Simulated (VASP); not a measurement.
# HoAuF4 (Cmmm) in VASP: single point with PBE

Aim: the single point of HoAuF4 with PBE.

Everything below comes from runs of VASP 6.6.1. Logs are shortened: lines on timing, memory, paths and dates and some standing lists are left out, and cuts for length are marked.

## Step 1: The cell of the first run

The structure is orthorhombic, space group Cmmm (No. 65). Conventional cell: a = 7.595 Å, b = 8.668 Å, c = 3.526 Å, α = 90.00°, β = 90.00°, γ = 90.00°. Ho (site symmetry mmm) has 6 F at 2.15 to 2.20 Å within 2.8 Å. Within 3.2 Å of Au (site symmetry mmm) lie 6 F at 2.41 to 3.02 Å. F (site symmetry m2m) has 2 Ho at 2.20 Å and 1 F at 2.63 Å within 2.9 Å. Within 2.8 Å of F (site symmetry 2mm) lie 1 Ho at 2.15 Å and 2 Au at 2.41 Å.

The cell was built from a structure type or drawn by symmetry, and may not be a known phase.

## Step 2: Single point, PBE

INCAR

```
SYSTEM = HoAuF4
  PREC = Accurate
  ENCUT = 600
  EDIFF = 1E-6
  ISMEAR = 0
  SIGMA = 0.15
  LREAL = .FALSE.
  LASPH = .TRUE.
  NELM = 200
  ALGO = Normal
  ISIF = 2
  LWAVE = .FALSE.
  LCHARG = .FALSE.
  GGA = PE
  NBANDS = 33
  GGA_COMPAT = .FALSE.
  LMAXMIX = 6
```

KPOINTS

```
Automatic mesh
0
G
  2 2 3
  0 0 0
```

POSCAR

```
HoAuF4
1.0
    3.7974261143     -4.3341966999      0.0000000000
    3.7974261143      4.3341966999      0.0000000000
    0.0000000000      0.0000000000      3.5256897840
Ho Au F
1 1 4
Direct
    0.0000000000      0.0000000000      0.0000000000
    0.5000000000      0.5000000000      0.5000000000
    0.1518758074      0.8481241926      0.5000000000
    0.8481241926      0.1518758074      0.5000000000
    0.2828003991      0.2828003991      0.0000000000
    0.7171996009      0.7171996009      0.0000000000
```

Potentials or basis: VASP PAW PBE potentials, release 64 (Ho_3, Au, F), 4f in core.

The run is started by

```
$ cat potpaw_PBE.64/Ho_3/POTCAR potpaw_PBE.64/Au/POTCAR potpaw_PBE.64/F/POTCAR > POTCAR
$ mpirun -np 1 vasp_std > vasp.out
```

OUTCAR:

```text
SYSTEM = HoAuF4
   PREC = Accurate
   ENCUT = 600
   EDIFF = 1E-6
   ISMEAR = 0
   LREAL = .FALSE.
   LASPH = .TRUE.
   NELM = 200
   ISIF = 2
   GGA = PE

 ion  position               nearest neighbor table
   1  0.000  0.000  0.000-   5 2.15   6 2.15   3 2.20   4 2.20   3 2.20   4 2.20
   2  0.500  0.500  0.500-   5 2.41   6 2.41   5 2.41   6 2.41
   3  0.152  0.848  0.500-   1 2.20   1 2.20
   4  0.848  0.152  0.500-   1 2.20   1 2.20
   5  0.283  0.283  0.000-   1 2.15   2 2.41   2 2.41
   6  0.717  0.717  0.000-   1 2.15   2 2.41   2 2.41

  LATTYP: Found a base centered orthorhombic cell.
 ALAT       =     7.5948522286
 B/A-ratio  =     1.1413511598
 C/A-ratio  =     0.4642209852

  Lattice vectors:

 A1 = (   3.7974261143,  -4.3341966999,   0.0000000000)
 A2 = (   3.7974261143,   4.3341966999,   0.0000000000)
 A3 = (   0.0000000000,   0.0000000000,   3.5256897840)

Analysis of symmetry for initial positions (statically):
=====================================================================
 Subroutine PRICEL returns:
 Original cell was already a primitive cell.

 Routine SETGRP: Setting up the symmetry group for a
 base centered orthorhombic supercell.

 Subroutine GETGRP returns: Found  8 space group operations
 (whereof  8 operations were pure point group operations)
 out of a pool of  8 trial point group operations.

The static configuration has the point symmetry D_2h.

Analysis of symmetry for dynamics (positions and initial velocities):
=====================================================================
 Subroutine PRICEL returns:
 Original cell was already a primitive cell.

 Routine SETGRP: Setting up the symmetry group for a
 base centered orthorhombic supercell.

 Subroutine GETGRP returns: Found  8 space group operations
 (whereof  8 operations were pure point group operations)
 out of a pool of  8 trial point group operations.

The dynamic configuration has the point symmetry D_2h.

 Subroutine INISYM returns: Found  8 space group operations
 (whereof  8 operations are pure point group operations),
 and found     1 'primitive' translations

----------------------------------------------------------------------------------------

                                     Primitive cell

  volume of cell :     116.0572

  direct lattice vectors                    reciprocal lattice vectors
     3.797426114 -4.334196700  0.000000000     0.131668131 -0.115361631  0.000000000
     3.797426114  4.334196700  0.000000000     0.131668131  0.115361631  0.000000000
     0.000000000  0.000000000  3.525689784     0.000000000  0.000000000  0.283632441

  length of vectors
     5.762439251  5.762439251  3.525689784     0.175056570  0.175056570  0.283632441

  position of ions in fractional coordinates (direct lattice)
     0.000000000  0.000000000  0.000000000
     0.500000000  0.500000000  0.500000000
     0.151875807  0.848124193  0.500000000
     0.848124193  0.151875807  0.500000000
     0.282800399  0.282800399  0.000000000
     0.717199601  0.717199601  0.000000000

  ion indices of the primitive-cell ions
   primitive index   ion index
                 1           1
                 2           2
                 3           3
                 4           4
                 5           5
                 6           6

----------------------------------------------------------------------------------------

 KPOINTS: Automatic mesh

Automatic generation of k-mesh.
 Grid dimensions read from file:
 generate k-points for:    2    2    3

 Generating k-lattice:

  Cartesian coordinates                     Fractional coordinates (reciprocal lattice)
     0.065834066 -0.057680815  0.000000000     0.500000000  0.000000000  0.000000000
     0.065834066  0.057680815  0.000000000     0.000000000  0.500000000  0.000000000
     0.000000000  0.000000000  0.094544147     0.000000000  0.000000000  0.333333333

  Length of vectors
     0.087528285  0.087528285  0.094544147

  Shift w.r.t. Gamma in fractional coordinates (k-lattice)
     0.000000000  0.000000000  0.000000000

 Subroutine IBZKPT returns following result:
 ===========================================

 Found      6 irreducible k-points:

 Following reciprocal coordinates:
            Coordinates               Weight
  0.000000  0.000000  0.000000      1.000000
  0.500000  0.000000  0.000000      2.000000
  0.500000  0.500000  0.000000      1.000000
  0.000000  0.000000  0.333333      2.000000
  0.500000  0.000000  0.333333      4.000000
  0.500000  0.500000  0.333333      2.000000
   k-points           NKPTS =      6   k-points in BZ     NKDIM =      6   number of bands    NBANDS=     33
   number of dos      NEDOS =    301   number of ions     NIONS =      6
   total plane-waves  NPLWV =  64512
   dimension x,y,z NGX =    48 NGY =   48 NGZ =   28
   dimension x,y,z NGXF=    96 NGYF=   96 NGZF=   56
   ions per type =               1   1   4
   NGX,Y,Z   is equivalent  to a cutoff of  13.85, 13.85, 13.20 a.u.
   NGXF,Y,Z  is equivalent  to a cutoff of  27.70, 27.70, 26.41 a.u.
 SYSTEM =  HoAuF4
   PREC   = accura    normal or accurate (medium, high low for compatibility)
   ISTART =      0    job   : 0-new  1-cont  2-samecut
   ICHARG =      2    charge: 1-file 2-atom 10-const
   ISPIN  =      1    spin polarized calculation?
   LNONCOLLINEAR =      F non collinear calculations
   LSORBIT =      F    spin-orbit coupling
   LASPH  =      T    aspherical Exc in radial PAW
   ENCUT  =  600.0 eV  44.10 Ry    6.64 a.u.  11.51 11.51  7.04*2*pi/ulx,y,z
   NELM   =    200;   NELMIN=  2; NELMDL= -5     # of ELM steps
   EDIFF  = 0.1E-05   stopping-criterion for ELM
   LREAL  =      F    real-space projection
   EDIFFG = 0.1E-04   stopping-criterion for IOM
   NSW    =      0    number of steps for IOM
   IBRION =     -1    ionic relax: 0-MD 1-quasi-New 2-CG
   NFREE  =      0    steps in history (QN), initial steepest desc. (CG)
   ISIF   =      2    stress and relaxation
   ISYM   =      2    0-nonsym 1-usesym 2-fastsym
   POTIM  = 0.5000    time-step for ionic-motion
   TEBEG  =    0.0;   TEEND  =   0.0 temperature during run
   PSTRESS=    0.0 pullay stress
   NELECT =      48.0000    total number of electrons
   NUPDOWN=      -1.0000    fix difference up-down
   EMIN   =  10.00;   EMAX   =-10.00  energy-range for DOS
   EFERMI =   0.00;   METHOD = LEGACY
   ISMEAR =     0;   SIGMA  =   0.15  broadening in eV -4-tet -1-fermi 0-gaus
   EFERMI_NEDOS =   21; number of points for ismear=-14 and -15
   IALGO  =     38    algorithm
   IMIX   =      4    mixing-type and parameters
     AMIX     =   0.40;   BMIX     =  1.00
     AMIX_MAG =   1.60;   BMIX_MAG =  1.00
  volume/ion in A,a.u.               =      19.34       130.53
  Fermi-wavevector in a.u.,A,eV,Ry     =   1.219732  2.304960 20.242029  1.487747
  Thomas-Fermi vector in A             =   2.354974
   LORBIT       =      0    0 simple, 1 ext, 2 COOP (PROOUT), +10 PAW based schemes
   GGA     = PE    functional components
   LHFCALC =     F    Hartree Fock is set to
   AEXX    =    0.0000 exact exchange contribution
   IVDW    =     0    specifies the selected vdW correction
   LEPSILON=     F    determine dielectric tensor
   LRPA    =     F    only Hartree local field effects (RPA)
 non-spin polarized calculation
 Gauss-broadening in eV      SIGMA  =   0.15
  energy-cutoff  :      600.00
  volume of cell :      116.06
 maximum number of plane-waves:      3890
 NGX is ok and might be reduce to    48
   NGX = 23   NGY = 23   NGZ = 15

 number of electron      48.0000014 magnetization

 Free energy of the ion-electron system (eV)
  ---------------------------------------------------
  ext. energy  EPLUGINS =         0.00000000
  ---------------------------------------------------
  free energy    TOTEN  =       -31.16966246 eV

  energy without entropy =      -31.16950001  energy(sigma->0) =      -31.16958124

 E-fermi :   0.6068     XC(G=0):  -8.3870

 val. band max:        0.2652539248   @ k =   0.5000   0.0000   0.0000
 cond. band min:       0.9250353152   @ k =   0.0000   0.0000   0.0000
 fundamental gap:      0.6597813904
 Fermi energy:         0.6068121559

 k-point     1 :       0.0000    0.0000    0.0000
  band No.  band energies     occupation
      1     -24.2263      2.00000
      2     -24.0792      2.00000
      3     -22.9216      2.00000
      4     -22.6917      2.00000
      5     -22.5627      2.00000
      6     -21.0659      2.00000
[... 25 lines left out ...]
     32       9.4713      0.00000
     33       9.5706      0.00000

 k-point     2 :       0.5000    0.0000    0.0000
  band No.  band energies     occupation
      1     -24.2281      2.00000
      2     -24.0985      2.00000
      3     -22.9155      2.00000
      4     -22.6917      2.00000
      5     -22.5071      2.00000
      6     -21.0728      2.00000
[... 25 lines left out ...]
     32       9.1330      0.00000
     33       9.5677      0.00000

 k-point     3 :       0.5000    0.5000    0.0000
  band No.  band energies     occupation
      1     -24.2293      2.00000
      2     -24.0819      2.00000
      3     -22.9124      2.00000
      4     -22.6916      2.00000
      5     -22.5652      2.00000
      6     -21.0673      2.00000
[... 25 lines left out ...]
     32       9.5732      0.00000
     33       9.8008      0.00000

 k-point     4 :       0.0000    0.0000    0.3333
  band No.  band energies     occupation
      1     -24.5998      2.00000
      2     -24.0542      2.00000
      3     -23.5589      2.00000
      4     -22.5254      2.00000
      5     -21.9996      2.00000
      6     -21.0164      2.00000
[... 25 lines left out ...]
     32       8.7290      0.00000
     33       9.3463      0.00000

 k-point     5 :       0.5000    0.0000    0.3333
  band No.  band energies     occupation
      1     -24.5987      2.00000
      2     -24.0602      2.00000
      3     -23.5603      2.00000
      4     -22.5080      2.00000
      5     -22.0009      2.00000
      6     -21.0297      2.00000
[... 25 lines left out ...]
     32       8.4565      0.00000
     33       9.8812      0.00000

 k-point     6 :       0.5000    0.5000    0.3333
  band No.  band energies     occupation
      1     -24.5978      2.00000
      2     -24.0566      2.00000
      3     -23.5614      2.00000
      4     -22.5228      2.00000
      5     -22.0016      2.00000
      6     -21.0159      2.00000
[... 25 lines left out ...]
     32       8.8923      0.00000
     33       9.0830      0.00000

------------------------ aborting loop because EDIFF is reached ----------------------------------------

  FORCE on cell =-STRESS in cart. coord.  units (eV):
  Direction    XX          YY          ZZ          XY          YZ          ZX
  --------------------------------------------------------------------------------------
  -------------------------------------------------------------------------------------
  Total        0.5567557      0.4307758      0.7873748      0.0000000      0.0000000      0.0000000
  in kB        7.6860504      5.9468893     10.8697626      0.0000000      0.0000000      0.0000000
  external PRESSURE =       8.1675675 kB  Pullay stress =       0.0000000 kB

 VOLUME and BASIS-vectors are now :
 -----------------------------------------------------------------------------
  energy-cutoff  :      600.00
  volume of cell :      116.06
      direct lattice vectors                 reciprocal lattice vectors
     3.797426114 -4.334196700  0.000000000     0.131668131 -0.115361631  0.000000000
     3.797426114  4.334196700  0.000000000     0.131668131  0.115361631  0.000000000
     0.000000000  0.000000000  3.525689784     0.000000000  0.000000000  0.283632441

 POSITION                                       TOTAL-FORCE (eV/Angst)
 -----------------------------------------------------------------------------------
      0.00000      0.00000      0.00000         0.000000     -0.000000     -0.000000
      3.79743      0.00000      1.76284        -0.000000     -0.000000     -0.000000
      3.79743      3.01768      1.76284         0.000000     -0.113259      0.000000
      3.79743     -3.01768      1.76284         0.000000      0.113259     -0.000000
      2.14783      0.00000      0.00000         0.124337     -0.000000      0.000000
      5.44702      0.00000      0.00000        -0.124337     -0.000000     -0.000000
 -----------------------------------------------------------------------------------
    total drift:                                0.000000     -0.000000      0.000000

  FREE ENERGIE OF THE ION-ELECTRON SYSTEM (eV)
  ---------------------------------------------------
  free  energy   TOTEN  =       -31.1696624606 eV

  energy  without entropy=      -31.1695000099  energy(sigma->0) =      -31.16958124
```

Wall time 44 s (1 thread of Intel Xeon Platinum 8259CL at 2.50GHz (Skylake/Cascade Lake), shared host); peak memory 0.25 GiB.

What came out:

```
Free energy            : -31.1697 eV
Pressure               : 0.8 GPa
Largest force          : 0.124 eV/Å
Band gap on the k mesh : 0.66 eV (least direct gap 0.74 eV)
```

Forces on the atoms (eV/Å):
```
Ho   0.000  0.000  0.000
Au   0.000  0.000  0.000
F    0.000 -0.113  0.000
F    0.000  0.113  0.000
F    0.124  0.000  0.000
F   -0.124  0.000  0.000
```

Caveat: the k points lie up to 0.59 Å⁻¹ apart; spin-orbit coupling is left out, which moves the levels of the heavy elements; an odd mesh through Γ misses points on the zone boundary, where band edges can lie; the 4f electrons are frozen in the core, so they carry no moment and show no levels.
